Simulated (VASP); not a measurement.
A run of VASP 6.6.1 is set up as follows.

POSCAR

```
Ge
1.0
    0.0000000000      2.8809982239      2.8809982239
    2.8809982239      0.0000000000      2.8809982239
    2.8809982239      2.8809982239      0.0000000000
Ge
2
Direct
    0.0000000000      0.0000000000      0.0000000000
    0.2500000000      0.2500000000      0.2500000000
```

File INCAR.step1:

```
PREC = Accurate
ENCUT = 450
ISMEAR = -5
SIGMA = 0.1
LREAL = False
LASPH = True
NELM = 120
NBANDS = 21
GGA = PE
ALGO = Normal
EDIFF = 1E-5
LWAVE = True
LCHARG = False
GGA_COMPAT = False
```

File INCAR.step2:

```
PREC = Accurate
ENCUT = 450
EDIFF = 1E-8
ISMEAR = -5
SIGMA = 0.1
LREAL = False
LASPH = True
NELM = 120
ALGO = Normal
ISIF = 2
LWAVE = False
LCHARG = False
METAGGA = R2SCAN
LMIXTAU = True
LEFG = True
NBANDS = 21
ISTART = 1
GGA_COMPAT = False
```

The input KPOINTS:

```
regular mesh
0
Gamma
  11 11 11
```

Potentials or basis: VASP PAW PBE potentials, release 64 (Ge_d).

Launch:

```console
$ cat potpaw_PBE.64/Ge_d/POTCAR > POTCAR
$ cp INCAR.step1 INCAR
$ mpirun -np 1 vasp_std > vasp.out
$ cp INCAR.step2 INCAR
$ mpirun -np 1 vasp_std > vasp.out
```

Q: Predict the pressure.

A: -3.1 GPa.

Q: Estimate the band gap on the k mesh.

A: Zero (filled and empty bands touch).

Caveat: the cell stands under tension; semilocal functionals underestimate gaps, and a narrow one can read as zero; the PAW data sets were made with another functional, which shifts forces and pressure a little; tetrahedron occupations give inexact forces and stress in metals.

Run time: the VASP run behind this (2 atoms in its input) took 2.4 min (wall time) on one MPI rank of Intel Xeon 8481C. The host was shared with other jobs.
